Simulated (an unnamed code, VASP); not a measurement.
BAs in VASP and in the unnamed code

The input INCAR:

```
SYSTEM = BAs
ALGO     = Normal         ! electronic algorithm
DIPOL    = 0.5 0.5 0.323
EDIFF    = 1E-6           ! SCF threshold, eV
ENCUT    = 420            ! plane-wave cutoff, eV
GGA      = PE             ! functional
GGA_COMPAT= .FALSE.      
IDIPOL   = 3            
ISIF     = 2              ! what is computed and relaxed
ISMEAR   = 0              ! smearing method
IVDW     = 12             ! dispersion correction
LASPH    = .TRUE.         ! aspherical terms in the spheres
LCHARG   = .FALSE.        ! write CHGCAR
LDIPOL   = .TRUE.       
LREAL    = .FALSE.        ! projectors in reciprocal space
LWAVE    = .FALSE.        ! write WAVECAR
NBANDS   = 11             ! bands
NELM     = 120            ! most SCF steps
NELMDL   = -8           
PREC     = Accurate       ! precision mode
SIGMA    = 0.04           ! smearing width, eV
```

Contents of KPOINTS:

```
k-points
0
G
  12 12 1
  0 0 0
```

POSCAR

```
BAs
1.0
    3.3177261889      0.0000000000      0.0000000000
   -1.6588630945      2.8732351624      0.0000000000
    0.0000000000      0.0000000000     22.7800000000
B As
1 1
Direct
    0.3333333333      0.6666666667      0.3229747269
    0.6666666667      0.3333333333      0.3228378900
```

Input for the unnamed code:

```yaml
crystal:
  lattice:
    - [3.3177261889, 0.0, 0.0]
    - [-1.6588630945, 2.8732351624, 0.0]
    - [0.0, 0.0, 22.78]
  atoms:
    - { symbol: B, position: [0.3333333333, 0.6666666667, 0.3229747269] }
    - { symbol: As, position: [0.6666666667, 0.3333333333, 0.32283789] }
basis:
  ecutwfc: 420
kpoints:
  mp_grid: { grid: [12, 12, 1] }
hamiltonian:
  xc: pbe
  dispersion: d3bj
  pseudopotentials: { kind: paw, paw: { folder: soft_1 } }
scf:
  occupations: { method: gaussian, width: 0.04 }
  n_extra_bands: 6
  max_iter: 160
output:
  forces: true
  eigenvalues: true
efield:
  axis: 3
  dipole_correction: true
```

Alike in both runs: task single point; functional PBE; dispersion D3(BJ); k mesh 12 × 12 × 1; occupations gaussian, width 0.04 eV; no spin polarisation.

|  | VASP | unnamed code |
| --- | --- | --- |
| version | VASP 6.6.1 | unnamed code |
| potentials or method | VASP PAW PBE potentials, release 64 (B, As), cutoff 420 eV | scalar-relativistic, plane waves, PAW |
| valence electrons in the cell | 8 | 18 |

|  | VASP | unnamed code | unnamed code less VASP |
| --- | --- | --- | --- |
| gap on the k mesh at the Fermi level (eV) | 0.70 | 0.72 | +0.012 |
| least direct gap on the mesh (eV) | 0.70 | 0.72 | +0.012 |

VASP's potentials hold 8 valence electrons a cell and the unnamed code's 18, so a difference there can come from the potentials and not from the codes.

Cost of the runs:

- unnamed code: 4.5 s of wall time on 2 threads of an Arm Neoverse V1, started by `dft run input.yaml --threads 2 --pin off --max-ram 5120MiB --backend cpu --events-out ev --progress --plain --runs-dir out`.

Each time is that of a single run on a host shared with other jobs, which can slow it. A run may also have computed things that aren't shown. The unnamed code was a development build. These times show the scale of the cost.
